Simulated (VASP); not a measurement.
# Cd3Fe (Fm-3m) in VASP: further runs

Aim: see how the results for Cd3Fe move with the level of theory and the settings. Levels: PBE, r2SCAN. Tasks: single point.

Everything below comes from runs of VASP 6.6.1. Logs are shortened: lines on timing, memory, paths and dates and some standing lists are left out, and cuts for length are marked.

## Step 1: The cell of the first run

It takes space group Fm-3m (No. 225, cubic). The conventional cell has a = 6.724 Å, b = 6.724 Å, c = 6.724 Å, α = 90.00°, β = 90.00°, γ = 90.00°. Within 3.8 Å of Cd (site symmetry -43m) lie 10 Cd at 2.91 to 3.36 Å and 4 Fe at 2.91 Å. Cd (site symmetry m-3m) has 8 Cd at 2.91 Å and 6 Fe at 3.36 Å within 3.8 Å. Fe (site symmetry m-3m) has 14 Cd at 2.91 to 3.36 Å within 3.8 Å.

## Step 2: Single point, PBE, collinear spin, ferromagnetic start

INCAR reads:

```
ALGO = Fast
EDIFF = 1E-6
ENCUT = 520
GGA = PE
ISIF = 2
ISMEAR = 0
ISPIN = 2
LASPH = True
LCHARG = False
LMAXMIX = 4
LORBIT = 11
LREAL = False
LWAVE = False
MAGMOM = 0 0 0 0.5
NBANDS = 34
NELM = 150
PREC = Accurate
SIGMA = 0.1
```

KPOINTS reads:

```
k-points
0
Gamma
  12 12 12
```

POSCAR reads:

```
Cd3Fe
1.0
    0.0000000000      3.3620524758      3.3620524758
    3.3620524758      0.0000000000      3.3620524758
    3.3620524758      3.3620524758      0.0000000000
Cd Fe
3 1
Direct
    0.2500000000      0.2500000000      0.2500000000
    0.7500000000      0.7500000000      0.7500000000
    0.5000000000      0.5000000000      0.5000000000
    0.0000000000      0.0000000000      0.0000000000
```

Potentials or basis: VASP PAW PBE potentials, release 64 (Cd, Fe).

The run is started by

```console
cat potpaw_PBE.64/Cd/POTCAR potpaw_PBE.64/Fe/POTCAR > POTCAR
mpirun -np 1 vasp_std > vasp.out
```

OUTCAR:

```text
EDIFF = 1E-6
   ENCUT = 520
   GGA = PE
   ISIF = 2
   ISMEAR = 0
   ISPIN = 2
   LASPH = True
   LORBIT = 11
   LREAL = False
   NELM = 150
   PREC = Accurate

 ion  position               nearest neighbor table
   1  0.250  0.250  0.250-   4 2.91   4 2.91   4 2.91   3 2.91   3 2.91   3 2.91   4 2.91   3 2.91
                             2 3.36   2 3.36   2 3.36   2 3.36   2 3.36   2 3.36
   2  0.750  0.750  0.750-   3 2.91   3 2.91   3 2.91   4 2.91   4 2.91   4 2.91   4 2.91   3 2.91
                             1 3.36   1 3.36   1 3.36   1 3.36   1 3.36   1 3.36
   3  0.500  0.500  0.500-   1 2.91   1 2.91   1 2.91   2 2.91   2 2.91   2 2.91   2 2.91   1 2.91
                             4 3.36   4 3.36   4 3.36   4 3.36   4 3.36   4 3.36
   4  0.000  0.000  0.000-   2 2.91   2 2.91   2 2.91   1 2.91   1 2.91   1 2.91   2 2.91   1 2.91
                             3 3.36   3 3.36   3 3.36   3 3.36   3 3.36   3 3.36

  LATTYP: Found a face centered cubic cell.
 ALAT       =     6.7241049516

  Lattice vectors:

 A1 = (   0.0000000000,   3.3620524758,   3.3620524758)
 A2 = (   3.3620524758,   0.0000000000,   3.3620524758)
 A3 = (   3.3620524758,   3.3620524758,   0.0000000000)

Analysis of symmetry for initial positions (statically):
=====================================================================
 Subroutine PRICEL returns:
 Original cell was already a primitive cell.

 Routine SETGRP: Setting up the symmetry group for a
 face centered cubic supercell.

 Subroutine GETGRP returns: Found 48 space group operations
 (whereof 48 operations were pure point group operations)
 out of a pool of 48 trial point group operations.

The static configuration has the point symmetry O_h .

Analysis of symmetry for dynamics (positions and initial velocities):
=====================================================================
 Subroutine PRICEL returns:
 Original cell was already a primitive cell.

 Routine SETGRP: Setting up the symmetry group for a
 face centered cubic supercell.

 Subroutine GETGRP returns: Found 48 space group operations
 (whereof 48 operations were pure point group operations)
 out of a pool of 48 trial point group operations.

The dynamic configuration has the point symmetry O_h .

Analysis of structural, dynamic, and magnetic symmetry:
=====================================================================
 Subroutine PRICEL returns:
[... 138 lines left out ...]
   GGA     = PE    functional components
   LHFCALC =     F    Hartree Fock is set to
   AEXX    =    0.0000 exact exchange contribution
   IVDW    =     0    specifies the selected vdW correction
   LEPSILON=     F    determine dielectric tensor
   LRPA    =     F    only Hartree local field effects (RPA)
 spin polarized calculation
 RMM-DIIS sequential band-by-band and
 Gauss-broadening in eV      SIGMA  =   0.10
  energy-cutoff  :      520.00
  volume of cell :       76.01
 maximum number of plane-waves:      2085
   NGX = 17   NGY = 17   NGZ = 17

 number of electron      43.9999975 magnetization       2.5782393

 Free energy of the ion-electron system (eV)
  ---------------------------------------------------
  ext. energy  EPLUGINS =         0.00000000
  ---------------------------------------------------
  free energy    TOTEN  =        -9.21229117 eV

  energy without entropy =       -9.18882893  energy(sigma->0) =       -9.20056005

 E-fermi :   3.4782     XC(G=0): -11.4168

 val. band max:        3.4779749547   @ k =  -0.4167   0.2500   0.0000
 cond. band min:       3.4795303987   @ k =  -0.4167   0.1667   0.0000
 fundamental gap:      0.0015554440
 Fermi energy:         3.4782367612

 spin component 1

 k-point     1 :       0.0000    0.0000    0.0000
  band No.  band energies     occupation
      1      -6.2758      1.00000
      2      -6.2758      1.00000
      3      -5.9779      1.00000
      4      -5.9779      1.00000
      5      -5.9779      1.00000
      6      -5.7835      1.00000
[... 877 lines left out ...]
     33      14.7167      0.00000
     34      15.1712      0.00000

 [... further k-points ...]

 spin component 2

 k-point     1 :       0.0000    0.0000    0.0000
  band No.  band energies     occupation
      1      -6.2827      1.00000
      2      -6.2827      1.00000
      3      -5.9918      1.00000
      4      -5.9918      1.00000
      5      -5.9918      1.00000
      6      -5.7938      1.00000
[... 877 lines left out ...]
     33      14.8579      0.00000
     34      15.3327      0.00000

 [... further k-points ...]

------------------------ aborting loop because EDIFF is reached ----------------------------------------

  FORCE on cell =-STRESS in cart. coord.  units (eV):
  Direction    XX          YY          ZZ          XY          YZ          ZX
  --------------------------------------------------------------------------------------
  -------------------------------------------------------------------------------------
  Total        0.1867523      0.1867523      0.1867523      0.0000000     -0.0000000      0.0000000
  in kB        3.9367062      3.9367062      3.9367062      0.0000000     -0.0000000      0.0000000
  external PRESSURE =       3.9367062 kB  Pullay stress =       0.0000000 kB

 VOLUME and BASIS-vectors are now :
 -----------------------------------------------------------------------------
  energy-cutoff  :      520.00
  volume of cell :       76.01
      direct lattice vectors                 reciprocal lattice vectors
     0.000000000  3.362052476  3.362052476    -0.148718678  0.148718678  0.148718678
     3.362052476  0.000000000  3.362052476     0.148718678 -0.148718678  0.148718678
     3.362052476  3.362052476  0.000000000     0.148718678  0.148718678 -0.148718678

 POSITION                                       TOTAL-FORCE (eV/Angst)
 -----------------------------------------------------------------------------------
      1.68103      1.68103      1.68103        -0.000000      0.000000     -0.000000
      5.04308      5.04308      5.04308         0.000000     -0.000000      0.000000
      3.36205      3.36205      3.36205         0.000000     -0.000000     -0.000000
      0.00000      0.00000      0.00000         0.000000     -0.000000     -0.000000
 -----------------------------------------------------------------------------------
    total drift:                                0.000000      0.000000      0.000000

  FREE ENERGIE OF THE ION-ELECTRON SYSTEM (eV)
  ---------------------------------------------------
  free  energy   TOTEN  =        -9.2122911669 eV

  energy  without entropy=       -9.1888289303  energy(sigma->0) =       -9.20056005

 total charge

# of ion       s       p       d       tot
------------------------------------------
    1        0.509   0.365   9.475  10.349
    2        0.509   0.365   9.475  10.349
    3        0.494   0.367   9.483  10.344
    4        0.320   0.241   6.224   6.786
--------------------------------------------------
tot          1.832   1.338  34.658  37.828

 magnetization (x)

# of ion       s       p       d       tot
------------------------------------------
    1       -0.021  -0.022   0.006  -0.036
    2       -0.021  -0.022   0.006  -0.036
    3        0.003  -0.018   0.001  -0.013
    4        0.032   0.030   2.589   2.651
--------------------------------------------------
tot         -0.006  -0.031   2.603   2.566
```

OSZICAR:

```text
N       E                     dE             d eps       ncg     rms          rms(c)
DAV:   1     0.377818340309E+03    0.37782E+03   -0.21614E+04  9824   0.138E+03
DAV:   2     0.519805375928E+01   -0.37262E+03   -0.35236E+03  9880   0.366E+02
DAV:   3    -0.903591396840E+01   -0.14234E+02   -0.13894E+02 11196   0.873E+01
DAV:   4    -0.916112569804E+01   -0.12521E+00   -0.12501E+00 10864   0.783E+00
DAV:   5    -0.916231948164E+01   -0.11938E-02   -0.11937E-02 11100   0.748E-01    0.932E+00
RMM:   6    -0.983204268004E+01   -0.66972E+00   -0.34421E+00 10291   0.135E+01    0.119E+01
RMM:   7    -0.882929582543E+01    0.10027E+01   -0.99024E-01 10013   0.649E+00    0.906E+00
RMM:   8    -0.911798600805E+01   -0.28869E+00   -0.18771E-01 10297   0.270E+00    0.584E+00
RMM:   9    -0.927176499480E+01   -0.15378E+00   -0.21025E-01 10959   0.227E+00    0.302E+00
RMM:  10    -0.921199992589E+01    0.59765E-01   -0.17741E-02 10527   0.765E-01    0.129E+00
RMM:  11    -0.921238286107E+01   -0.38294E-03   -0.10725E-02 10915   0.505E-01    0.642E-01
RMM:  12    -0.921263098794E+01   -0.24813E-03   -0.18418E-03 10834   0.313E-01    0.377E-01
RMM:  13    -0.921189893918E+01    0.73205E-03   -0.68781E-04 10813   0.181E-01    0.193E-01
RMM:  14    -0.921214908487E+01   -0.25015E-03   -0.98231E-05 11006   0.782E-02    0.627E-02
RMM:  15    -0.921226198476E+01   -0.11290E-03   -0.45445E-05 10085   0.396E-02    0.286E-02
RMM:  16    -0.921228863210E+01   -0.26647E-04   -0.16387E-05  9242   0.233E-02    0.914E-03
RMM:  17    -0.921229112110E+01   -0.24890E-05   -0.27069E-06  8430   0.115E-02    0.178E-03
RMM:  18    -0.921229116691E+01   -0.45808E-07   -0.52876E-07  6863   0.490E-03
   1 F= -.92122912E+01 E0= -.92005600E+01  d E =-.234622E-01  mag=     2.5784
```

stdout:

```text
POSCAR found type information on POSCAR CdFe
 POSCAR found :  2 types and       4 ions
 scaLAPACK will be used
 LDA part: xc-table for (Slater+PW92), standard interpolation
 POSCAR, INCAR and KPOINTS ok, starting setup
 FFT: planning ... GRIDC
 FFT: planning ... GRID_SOFT
 FFT: planning ... GRID
 WAVECAR not read
 entering main loop
```

It took 12 min on 1 thread of Intel Xeon 8259CL, shared host; peak memory 0.43 GiB.

Results:

| Quantity | Value |
| --- | --- |
| Free energy | -9.2123 eV |
| Pressure | 0.4 GPa |
| Net moment | 2.58 μB per cell |
| Site moments | Cd -0.04, -0.01 (each value once); Fe +2.65 μB |
| Valence electrons inside the program's atomic spheres | Cd 10.35, 10.34 (each value once); Fe 6.79 |

## Step 3: Single point, PBE

This run uses another cell than the first one, of 18.09 Å³/atom.

INCAR reads:

```
SYSTEM = Cd3Fe
ALGO = Fast
EDIFF = 1E-6
ENCUT = 520
GGA = PE
ISIF = 2
ISMEAR = 0
LASPH = .True.
LCHARG = .True.
LELF = .True.
LREAL = .False.
LVHAR = .True.
LWAVE = .False.
NBANDS = 30
NELM = 60
PREC = Accurate
SIGMA = 0.1
```

KPOINTS reads:

```
k-points
0
Gamma
  12 12 12
  0 0 0
```

POSCAR reads:

```
Cd3Fe
1.0
    0.0000000000      3.3076238634      3.3076238634
    3.3076238634      0.0000000000      3.3076238634
    3.3076238634      3.3076238634      0.0000000000
Cd Fe
3 1
Direct
    0.2500000000      0.2500000000      0.2500000000
    0.7500000000      0.7500000000      0.7500000000
    0.5000000000      0.5000000000      0.5000000000
    0.0000000000      0.0000000000      0.0000000000
```

Potentials or basis: VASP PAW PBE potentials, release 64 (Cd, Fe).

The run is started by

```console
cat potpaw_PBE.64/Cd/POTCAR potpaw_PBE.64/Fe/POTCAR > POTCAR
mpirun -np 1 vasp_std > vasp.out
```

Wall time 3.8 min (1 thread of Intel Xeon 8259CL, shared host); peak memory 0.3 GiB.

The run converged. Its results:

| Property | Result |
| --- | --- |
| Free energy | -8.5494 eV |
| Pressure | 0.6 GPa |
| Band gap on the k mesh | zero (bands 22 and 23 overlap by 2.99 eV) |

Levels at points of the mesh, in eV from the Fermi level:
```csv
k point,band 20,band 21,band 22,band 23,band 24,band 25
"(0.00, 0.00, 0.00)",-0.21,-0.21,2.73,3.62,3.62,3.62
"(0.50, 0.00, 0.00)",-0.37,-0.27,-0.27,2.28,2.62,2.62
"(0.50, 0.50, 0.00)",-1.70,-0.26,-0.26,-0.26,-0.11,1.69
```

Caveat: the run has no spin polarisation.

## Step 4: Single point, PBE

INCAR reads:

```
SYSTEM = Cd3Fe
ALGO = Fast
EDIFF = 1E-7
ENCUT = 520
GGA = PE
ISIF = 2
ISMEAR = 0
LASPH = .True.
LCHARG = .False.
LREAL = .False.
LWAVE = .False.
NBANDS = 30
NELM = 60
PREC = Accurate
SIGMA = 0.1
```

KPOINTS is that of step 3.

POSCAR reads:

```
Cd3Fe
1.0
    0.0000000000      3.3620524758      3.3620524758
    3.3620524758      0.0000000000      3.3620524758
    3.3620524758      3.3620524758      0.0000000000
Cd Fe
3 1
Direct
    0.2500000000      0.2500000000      0.2500000000
    0.7500000000      0.7500000000      0.7500000000
    0.5000000000      0.5000000000      0.5000000000
    0.0000000000      0.0000000000      0.0000000000
```

Potentials or basis: VASP PAW PBE potentials, release 64 (Cd, Fe).

The run is started by

```console
cat potpaw_PBE.64/Cd/POTCAR potpaw_PBE.64/Fe/POTCAR > POTCAR
mpirun -np 1 vasp_std > vasp.out
```

OUTCAR:

```text
SYSTEM = Cd3Fe
   EDIFF = 1E-7
   ENCUT = 520
   GGA = PE
   ISIF = 2
   ISMEAR = 0
   LASPH = .True.
   LREAL = .False.
   NELM = 60
   PREC = Accurate

 ion  position               nearest neighbor table
   1  0.250  0.250  0.250-   4 2.91   4 2.91   4 2.91   3 2.91   3 2.91   3 2.91   4 2.91   3 2.91
                             2 3.36   2 3.36   2 3.36   2 3.36   2 3.36   2 3.36
   2  0.750  0.750  0.750-   3 2.91   3 2.91   3 2.91   4 2.91   4 2.91   4 2.91   4 2.91   3 2.91
[... 998 lines left out ...]
  Direction    XX          YY          ZZ          XY          YZ          ZX
  --------------------------------------------------------------------------------------
  -------------------------------------------------------------------------------------
  Total       -1.5359295     -1.5359295     -1.5359295      0.0000000      0.0000000      0.0000000
  in kB      -32.3771335    -32.3771335    -32.3771335      0.0000000      0.0000000      0.0000000
  external PRESSURE =     -32.3771335 kB  Pullay stress =       0.0000000 kB

 VOLUME and BASIS-vectors are now :
 -----------------------------------------------------------------------------
  energy-cutoff  :      520.00
  volume of cell :       76.01
      direct lattice vectors                 reciprocal lattice vectors
     0.000000000  3.362052476  3.362052476    -0.148718678  0.148718678  0.148718678
     3.362052476  0.000000000  3.362052476     0.148718678 -0.148718678  0.148718678
     3.362052476  3.362052476  0.000000000     0.148718678  0.148718678 -0.148718678

 POSITION                                       TOTAL-FORCE (eV/Angst)
 -----------------------------------------------------------------------------------
      1.68103      1.68103      1.68103         0.000000      0.000000      0.000000
      5.04308      5.04308      5.04308        -0.000000     -0.000000     -0.000000
      3.36205      3.36205      3.36205        -0.000000      0.000000     -0.000000
      0.00000      0.00000      0.00000        -0.000000      0.000000     -0.000000
 -----------------------------------------------------------------------------------
    total drift:                                0.000000      0.000000      0.000000

  FREE ENERGIE OF THE ION-ELECTRON SYSTEM (eV)
  ---------------------------------------------------
  free  energy   TOTEN  =        -8.5171578282 eV

  energy  without entropy=       -8.4945099683  energy(sigma->0) =       -8.50583390
```

Wall time 5.5 min (1 thread of Intel Xeon 8259CL, shared host); peak memory 0.31 GiB.

What came out:

```yaml
Free_energy: -8.5172 eV
Pressure: -3.2 GPa
Band_gap_on_the_k_mesh: zero (bands 22 and 23 overlap by 2.70 eV)
```

Caveat: the cell stands under tension; the run has no spin polarisation. Spin polarisation is off, so any magnetic state and its effect on volume and gap are missing.

## Step 5: Single point, r2SCAN

POSCAR is that of step 4.

INCAR.step1 reads:

```
SYSTEM = Cd3Fe
PREC = Accurate ; ENCUT = 520
ISMEAR = 0 ; SIGMA = 0.1
LREAL = .False. ; LASPH = .True.
NELM = 60 ; NBANDS = 30
GGA = PE ; ALGO = Normal
EDIFF = 1E-4 ; LWAVE = .True.
LCHARG = .False.
```

INCAR.step2 reads:

```
SYSTEM = Cd3Fe
PREC = Accurate ; ENCUT = 520
EDIFF = 1E-6 ; ISMEAR = 0
SIGMA = 0.1 ; LREAL = .False.
LASPH = .True. ; NELM = 60
ALGO = Normal ; ISIF = 2
LWAVE = .False. ; LCHARG = .False.
METAGGA = R2SCAN ; LMIXTAU = .True.
NBANDS = 30 ; ISTART = 1
```

KPOINTS reads:

```
Automatic mesh
0
Gamma
  12 12 12
  0 0 0
```

The run is started by

```console
cat potpaw_PBE.64/Cd/POTCAR potpaw_PBE.64/Fe/POTCAR > POTCAR
cp INCAR.step1 INCAR
mpirun -np 1 vasp_std > vasp.out
cp INCAR.step2 INCAR
mpirun -np 1 vasp_std > vasp.out
```

It took 15 min on 1 thread of Intel Xeon 8259CL, shared host; peak memory 0.32 GiB.

It converged, with:

| Property | Result |
| --- | --- |
| Free energy | -71.9515 eV |
| Pressure | -6.3 GPa |
| Band gap on the k mesh | zero (bands 22 and 23 overlap by 2.95 eV) |

Levels at points of the mesh, in eV from the Fermi level:
```tsv
k point	band 19	band 20	band 21	band 22	band 23	band 24	band 25	band 26
(0.00, 0.00, 0.00)	-1.05	-0.12	-0.12	2.80	3.59	3.59	3.59	3.84
(0.50, 0.00, 0.00)	-1.11	-0.48	-0.27	-0.27	2.27	2.56	2.56	2.92
(0.50, 0.50, 0.00)	-1.70	-1.70	-0.38	-0.38	-0.15	-0.07	1.63	1.91
```

Caveat: the cell stands under tension; the PAW data sets were made with another functional, which shifts forces and pressure a little; the run has no spin polarisation. Spin polarisation is off, so any magnetic state and its effect on volume and gap are missing.

## Step 6: Overview

```tsv
level	spin	cell	gap on the mesh (eV)	pressure (GPa)
PBE	collinear, ferromagnetic start	a = 4.755 Å, angles 60.0°, 4 atoms	none	0.4
PBE	off	a = 4.678 Å, angles 60.0°, 4 atoms	none	0.6
PBE	off	a = 4.755 Å, angles 60.0°, 4 atoms	none	-3.2
r2SCAN	off	a = 4.755 Å, angles 60.0°, 4 atoms	none	-6.3
```

Alike in all rows: task single point; potentials or basis VASP PAW PBE potentials, release 64 (Cd, Fe); k mesh 12 × 12 × 12; cutoff (eV) 520; smearing gaussian 0.1 eV.

The pressure there spans -6.3 GPa (r2SCAN) to 0.4 GPa (PBE); a positive pressure means that this level wants a larger cell, a negative one a smaller.

Caveats: the cell stands under tension (at least some runs); the PAW data sets were made with another functional, which shifts forces and pressure a little (at least some runs).

Total energies depend on the potentials used, so only differences within one code and one set of settings carry meaning.
